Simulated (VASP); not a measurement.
Runs of VASP 6.6.1 on N. The cell holds a molecule in a box, 1 atom: a = 10.500 Å, b = 11.000 Å, c = 11.500 Å, α = 90.00°, β = 90.00°, γ = 90.00°. 

```tsv
level	potentials or basis	cutoff (eV)	gap on the mesh (eV)	moment (μB)
r2SCAN	VASP PAW PBE potentials, release 64 (N)	580	(a)	3.00
LDA	VASP PAW LDA potentials, release 64 (N)	520	3.88	3.00
PBEsol	VASP PAW PBE potentials, release 64 (N)	520	4.25	3.00
RPBE	VASP PAW PBE potentials, release 64 (N)	520	4.19	3.00
```

Alike in all rows: task single point; spin collinear, ferromagnetic start; cell as given; k mesh 1 × 1 × 1; smearing gaussian 0.005 eV.

Problem. Estimate the missing entries.

Solution. (a) 5.71.

Run times: 4 timed runs behind this needed 1.9 to 12 min of wall time each, on one MPI rank of Intel Xeon (Emerald Rapids) or Intel Xeon 8481C. The hosts were shared with other jobs, which can slow a run.
